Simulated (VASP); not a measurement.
# Si8Ni in VASP: relaxation of the atoms with LDA

Aim: the relaxation of the atoms of Si8Ni with LDA.

Everything below comes from runs of VASP 6.6.1. Logs are shortened: lines on timing, memory, paths and dates and some standing lists are left out, and cuts for length are marked.

## (1) The cell of the first run

The cell holds a slab with vacuum, 9 atoms: a = 3.802 Å, b = 3.802 Å, c = 25.635 Å, α = 90.00°, β = 90.00°, γ = 120.00°.

## (2) Relaxation of the atoms, LDA, collinear spin, ferromagnetic start

File INCAR:

```
SYSTEM = Si8Ni
ALGO = Normal ; DIPOL = 0.5 0.5 0.387
EDIFF = 1E-7 ; EDIFFG = -0.025
ENCUT = 520 ; IBRION = 2
IDIPOL = 3 ; ISIF = 2
ISMEAR = 0 ; ISPIN = 2
KPAR = 4 ; LASPH = .True.
LCHARG = .False. ; LDIPOL = .True.
LMAXMIX = 4 ; LORBIT = 11
LREAL = .False. ; LWAVE = .False.
MAGMOM = 0 0 0 0 0 0 0 0 2 ; NELM = 150
NSW = 50 ; PREC = Accurate
SIGMA = 0.05
```

File KPOINTS:

```
k-points
0
Gamma
  9 9 1
  0 0 0
```

File POSCAR:

```
Si8Ni
1.0
    3.8016851345      0.0000000000      0.0000000000
   -1.9008425673      3.2923559037      0.0000000000
    0.0000000000      0.0000000000     25.6354948334
Si Ni
8 1
Selective dynamics
Direct
    0.6666666667      0.3333333333      0.1560336567  F F F
    0.3333333333      0.6666666667      0.1869606510  F F F
    0.3333333333      0.6666666667      0.2786896445  F F F
    0.6666666667      0.3333333333      0.3096166388  F F F
    0.6666666667      0.3333333333      0.4011952077  F F F
    0.3333333333      0.6666666667      0.4316455898  F F F
    0.3333333333      0.6666666667      0.5252814510  T T T
    0.6666666667      0.3333333333      0.5514032370  T T T
    0.6666666667      0.3333333333      0.6434630945  F F T
```

Potentials or basis: VASP PAW LDA potentials, release 64 (Si, Ni).

Launch:

```sh
cat potpaw_LDA.64/Si/POTCAR potpaw_LDA.64/Ni/POTCAR > POTCAR
mpirun -np 4 vasp_std > vasp.out
```

OUTCAR:

```text
SYSTEM = Si8Ni
   EDIFF = 1E-7
   EDIFFG = -0.025
   ENCUT = 520
   IBRION = 2
   ISIF = 2
   ISMEAR = 0
   ISPIN = 2
   LASPH = .True.
   LORBIT = 11
   LREAL = .False.
   NELM = 150
   NSW = 50
   PREC = Accurate

 ion  position               nearest neighbor table
   1  0.667  0.333  0.156-   2 2.33   2 2.33   2 2.33
   2  0.333  0.667  0.187-   1 2.33   1 2.33   1 2.33   3 2.35
   3  0.333  0.667  0.279-   4 2.33   4 2.33   4 2.33   2 2.35
   4  0.667  0.333  0.310-   3 2.33   3 2.33   3 2.33   5 2.35
   5  0.667  0.333  0.401-   6 2.33   6 2.33   6 2.33   4 2.35
   6  0.333  0.667  0.432-   5 2.33   5 2.33   5 2.33   7 2.40
   7  0.333  0.667  0.525-   8 2.29   8 2.29   8 2.29   6 2.40
   8  0.667  0.333  0.551-   7 2.29   7 2.29   7 2.29   9 2.36
   9  0.667  0.333  0.643-   8 2.36

  LATTYP: Found a hexagonal cell.
 ALAT       =     3.8016851345
 C/A-ratio  =     6.7431925387

  Lattice vectors:

 A1 = (   3.8016851345,   0.0000000000,   0.0000000000)
 A2 = (  -1.9008425673,   3.2923559037,   0.0000000000)
 A3 = (   0.0000000000,   0.0000000000,  25.6354948334)

Analysis of symmetry for initial positions (statically):
=====================================================================
 Subroutine PRICEL returns:
 Original cell was already a primitive cell.

 Routine SETGRP: Setting up the symmetry group for a
 hexagonal supercell.

 Subroutine GETGRP returns: Found  6 space group operations
 (whereof  6 operations were pure point group operations)
 out of a pool of 24 trial point group operations.

The static configuration has the point symmetry C_3v.

Analysis of symmetry for dynamics (positions and initial velocities):
=====================================================================
 Subroutine PRICEL returns:
 Original cell was already a primitive cell.

 Routine SETGRP: Setting up the symmetry group for a
 hexagonal supercell.

 Subroutine GETGRP returns: Found  6 space group operations
 (whereof  6 operations were pure point group operations)
 out of a pool of 24 trial point group operations.

The dynamic configuration has the point symmetry C_3v.

Analysis of constrained symmetry for selective dynamics:
=====================================================================
 Subroutine PRICEL returns:
 Original cell was already a primitive cell.

 Routine SETGRP: Setting up the symmetry group for a
 hexagonal supercell.

 Subroutine GETGRP returns: Found  6 space group operations
 (whereof  6 operations were pure point group operations)
 out of a pool of 24 trial point group operations.

The constrained configuration has the point symmetry C_3v.

Analysis of structural, dynamic, and magnetic symmetry:
=====================================================================
 Subroutine PRICEL returns:
 Original cell was already a primitive cell.

 Routine SETGRP: Setting up the symmetry group for a
 hexagonal supercell.

 Subroutine GETGRP returns: Found  6 space group operations
 (whereof  6 operations were pure point group operations)
 out of a pool of 24 trial point group operations.

The overall configuration has the point symmetry C_3v.

 Subroutine INISYM returns: Found  6 space group operations
 (whereof  6 operations are pure point group operations),
 and found     1 'primitive' translations

----------------------------------------------------------------------------------------

                                     Primitive cell

  volume of cell :     320.8667

  direct lattice vectors                    reciprocal lattice vectors
     3.801685135  0.000000000  0.000000000     0.263041247  0.151866935  0.000000000
    -1.900842567  3.292355904  0.000000000     0.000000000  0.303733870  0.000000000
     0.000000000  0.000000000 25.635494833     0.000000000  0.000000000  0.039008414

[... 101 lines left out ...]
   IALGO  =     38    algorithm
   IMIX   =      4    mixing-type and parameters
     AMIX     =   0.40;   BMIX     =  1.00
     AMIX_MAG =   1.60;   BMIX_MAG =  1.00
  volume/ion in A,a.u.               =      35.65       240.59
  Fermi-wavevector in a.u.,A,eV,Ry     =   0.831221  1.570779  9.400646  0.690928
  Thomas-Fermi vector in A             =   1.944071
   LORBIT       =     11    0 simple, 1 ext, 2 COOP (PROOUT), +10 PAW based schemes
   GGA     = CA    functional components
   LHFCALC =     F    Hartree Fock is set to
   AEXX    =    0.0000 exact exchange contribution
   IVDW    =     0    specifies the selected vdW correction
   LEPSILON=     F    determine dielectric tensor
   LRPA    =     F    only Hartree local field effects (RPA)
 conjugate gradient relaxation of ions
 spin polarized calculation
 Gauss-broadening in eV      SIGMA  =   0.05
  energy-cutoff  :      520.00
  volume of cell :      320.87
 maximum number of plane-waves:      8681
   NGX = 15   NGY = 15   NGZ = 95

--------------------------------------- Ionic step        1  -------------------------------------------

 number of electron      41.9999997 magnetization       0.8986157

 Free energy of the ion-electron system (eV)
  ---------------------------------------------------
  ext. energy  EPLUGINS =         0.00000000
  ---------------------------------------------------
  free energy    TOTEN  =       -49.00530986 eV

  energy without entropy =      -48.98981499  energy(sigma->0) =      -48.99756242

------------------------ aborting loop because EDIFF is reached ----------------------------------------

  FORCE on cell =-STRESS in cart. coord.  units (eV):
  Direction    XX          YY          ZZ          XY          YZ          ZX
  --------------------------------------------------------------------------------------
  -------------------------------------------------------------------------------------
  Total       -1.2613746     -1.2613746     -3.4485501      0.0000000      0.0000000      0.0000000
  in kB       -6.2983969     -6.2983969    -17.2195777      0.0000000      0.0000000      0.0000000
  external PRESSURE =      -9.9387905 kB  Pullay stress =       0.0000000 kB
[... 67 lines left out ...]
  FREE ENERGIE OF THE ION-ELECTRON SYSTEM (eV)
  ---------------------------------------------------
  free  energy   TOTEN  =       -49.2262252009 eV

  energy  without entropy=      -49.2109534709  energy(sigma->0) =      -49.21858934

 dipolmoment           0.000000      0.000000      0.002532 electrons x Angstroem

--------------------------------------- Ionic step        3  -------------------------------------------

 number of electron      42.0000012 magnetization       0.7425720

------------------------ aborting loop because EDIFF is reached ----------------------------------------
[... 32 lines left out ...]
  FREE ENERGIE OF THE ION-ELECTRON SYSTEM (eV)
  ---------------------------------------------------
  free  energy   TOTEN  =       -49.2523502183 eV

  energy  without entropy=      -49.2376062282  energy(sigma->0) =      -49.24497822

[... ionic steps 4 to 11 ...]

--------------------------------------- Ionic step       12  -------------------------------------------

 number of electron      41.9999997 magnetization       0.7471071

------------------------ aborting loop because EDIFF is reached ----------------------------------------
[... 81 lines left out ...]
--------------------------------------- Ionic step       14  -------------------------------------------

 number of electron      41.9999998 magnetization       0.7453027

 dipolmoment           0.000000      0.000000     -0.061193 electrons x Angstroem

 Free energy of the ion-electron system (eV)
  ---------------------------------------------------
  ext. energy  EPLUGINS =         0.00000000
  ---------------------------------------------------
  free energy    TOTEN  =       -49.25685795 eV

  energy without entropy =      -49.24197151  energy(sigma->0) =      -49.24941473

 E-fermi :   0.9902     XC(G=0):  -6.0315

 val. band max:        0.9769676794   @ k =   0.3333   0.2222   0.0000
 cond. band min:       0.9906649766   @ k =   0.0000   0.0000   0.0000
 fundamental gap:      0.0136972972
 Fermi energy:         0.9901563785

 spin component 1

 k-point     1 :       0.0000    0.0000    0.0000
  band No.  band energies     occupation
      1     -10.8836      1.00000
      2     -10.2837      1.00000
      3      -9.5344      1.00000
      4      -8.9230      1.00000
      5      -5.4168      1.00000
      6      -3.9914      1.00000
[... 349 lines left out ...]
     26       3.7588      0.00000
     27       4.4297      0.00000
 Fermi energy:         0.9901563785

 spin component 2

 k-point     1 :       0.0000    0.0000    0.0000
  band No.  band energies     occupation
      1     -10.8824      1.00000
      2     -10.2796      1.00000
      3      -9.5287      1.00000
      4      -8.9202      1.00000
      5      -5.4079      1.00000
      6      -3.9693      1.00000
[... 349 lines left out ...]
     26       3.8290      0.00000
     27       4.4824      0.00000

------------------------ aborting loop because EDIFF is reached ----------------------------------------

 vacuum level on the upper side and lower side of the slab       (xc-potential included)        -0.571         0.326

  FORCE on cell =-STRESS in cart. coord.  units (eV):
  Direction    XX          YY          ZZ          XY          YZ          ZX
  --------------------------------------------------------------------------------------
  -------------------------------------------------------------------------------------
  Total       -2.0537523     -2.0537523      0.3251927      0.0000000      0.0000000      0.0000000
  in kB      -10.2549610    -10.2549610      1.6237784      0.0000000      0.0000000      0.0000000
  external PRESSURE =      -6.2953812 kB  Pullay stress =       0.0000000 kB
[... 24 lines left out ...]
  FREE ENERGIE OF THE ION-ELECTRON SYSTEM (eV)
  ---------------------------------------------------
  free  energy   TOTEN  =       -49.2568579530 eV

  energy  without entropy=      -49.2419715145  energy(sigma->0) =      -49.24941473

 reached required accuracy - stopping structural energy minimisation

 vacuum level on the upper side and lower side of the slab         4.916         5.831

 total charge

# of ion       s       p       d       tot
------------------------------------------
    1        0.811   0.861   0.000   1.673
    2        0.764   0.939   0.000   1.703
    3        0.772   0.929   0.000   1.700
    4        0.765   0.950   0.000   1.715
    5        0.764   0.950   0.000   1.714
    6        0.766   0.950   0.000   1.716
    7        0.773   0.934   0.000   1.707
    8        0.777   0.928   0.000   1.706
    9        0.471   0.110   8.456   9.038
--------------------------------------------------
tot          6.663   7.553   8.456  22.672

 magnetization (x)

# of ion       s       p       d       tot
------------------------------------------
    1        0.000  -0.000   0.000  -0.000
    2       -0.000   0.001   0.000   0.001
    3       -0.000  -0.001   0.000  -0.001
    4        0.000   0.000   0.000   0.000
    5        0.000  -0.001   0.000  -0.000
    6        0.000   0.001   0.000   0.001
    7       -0.001   0.002   0.000   0.001
    8       -0.000   0.003   0.000   0.003
    9        0.041   0.000   0.656   0.698
--------------------------------------------------
tot          0.040   0.006   0.656   0.702
```

Wall time 29 min (4 MPI ranks of Intel Xeon Platinum 8275CL at 3.00GHz (Skylake/Cascade Lake), shared host); peak memory 0.47 GiB.

Results:

```yaml
Free_energy: -49.2569 eV
Energy_gained_by_relaxing: 27.9 meV/atom
Ionic_steps: 14
Net_moment: 0.75 μB per cell
Site_moments: Si -0.00, +0.00 (each value once); Ni +0.70 μB
Valence_electrons_inside_the_program's_atomic_spheres: Si 1.67, 1.70, 1.72, 1.71 (each value once); Ni 9.04
```

The path:
| step | energy change (eV) | largest force on free atoms (eV/Å) | pressure (GPa) |
| --- | --- | --- | --- |
| 1 | 0.0000 | 1.9297 | -0.99 |
| 2 | -0.2209 | 0.7163 | -0.90 |
| 3 | -0.2470 | 0.1927 | -0.78 |
| 4 | -0.2475 | 0.1529 | -0.80 |
| 5 | -0.2475 | 0.1710 | -0.76 |
| 6 | -0.2492 | 0.1146 | -0.76 |
| 7 | -0.2496 | 0.1282 | -0.73 |
| 8 | -0.2501 | 0.0598 | -0.73 |
| 9 | -0.2501 | 0.0668 | -0.74 |
| 10 | -0.2506 | 0.0614 | -0.73 |
| 11 | -0.2513 | 0.0453 | -0.67 |
| 12 | -0.2514 | 0.0438 | -0.65 |
| 13 | -0.2515 | 0.0315 | -0.61 |
| 14 | -0.2515 | 0.0219 | -0.63 |

Final structure:
```
CELL_PARAMETERS angstrom
3.80169 0.00000 0.00000
-1.90084 3.29236 0.00000
0.00000 0.00000 25.63549
ATOMIC_POSITIONS crystal
Si 0.66667 0.33333 0.15603
Si 0.33333 0.66667 0.18696
Si 0.33333 0.66667 0.27869
Si 0.66667 0.33333 0.30962
Si 0.66667 0.33333 0.40120
Si 0.33333 0.66667 0.43165
Si 0.33333 0.66667 0.52367
Si 0.66667 0.33333 0.55525
Ni 0.66667 0.33333 0.63773
```
